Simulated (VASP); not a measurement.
Write the native input for VASP 6.6.1 that does the following.

- Task: single point
- Functional: PBE
- Potentials or basis: VASP PAW PBE potentials, release 64 (Ge_d, Ga_d, P)
- Cutoff: 410 eV
- k mesh: 6 × 6 × 4
- Occupations: gaussian, width 0.03 eV
- Spin: no spin polarisation
- Dipole correction: no
- Further INCAR settings: ALGO = Normal; EDIFF = 1e-06; NBANDS = 56

The structure of GaGe2P lies in POSCAR:

```
GaGe2P
1.0
    3.8937583000      0.0000000000      0.0000000000
    0.0000000000      5.5066058200      0.0000000000
    0.0000000000      0.0000000000      7.9671830388
Ge Ga P
4 2 2
Direct
    0.0000000000      0.0000000000      0.0000000000
    0.5000000000      0.2500000000      0.0000000000
    0.5000000000      0.5000000000      0.2621672798
    0.0000000000      0.7500000000      0.2621672798
    0.0000000000      0.0000000000      0.5089044252
    0.5000000000      0.5000000000      0.7532628546
    0.5000000000      0.2500000000      0.5089044252
    0.0000000000      0.7500000000      0.7532628546
```

These files were run (other wordings do the same):

INCAR

```
PREC = Accurate ; ENCUT = 410
EDIFF = 1E-6 ; ISMEAR = 0
SIGMA = 0.03 ; LREAL = F
LASPH = T ; NELM = 120
ALGO = Normal ; ISIF = 2
LWAVE = F ; LCHARG = T
GGA = PE ; LELF = T
LVHAR = T ; NBANDS = 56
GGA_COMPAT = F
```

KPOINTS

```
regular mesh
0
Gamma
  6 6 4
```

Potentials or basis: VASP PAW PBE potentials, release 64 (Ge_d, Ga_d, P).

Launch:

```sh
$ cat potpaw_PBE.64/Ge_d/POTCAR potpaw_PBE.64/Ga_d/POTCAR potpaw_PBE.64/P/POTCAR > POTCAR
$ mpirun -np 1 vasp_std > vasp.out
```

Results of the run:

| Item | Value |
| --- | --- |
| Pressure | 3.4 GPa |
| Largest force | 0.997 eV/Å |
| Band gap on the k mesh | 0.69 eV (least direct gap 0.88 eV) |

Caveat: the stress differs along the axes, from 1 to 6 GPa; semilocal functionals underestimate gaps, and a narrow one can read as zero.

Wall time 14 min on 1 thread of Intel Xeon 8259CL (shared host), peak memory 0.4 GiB.
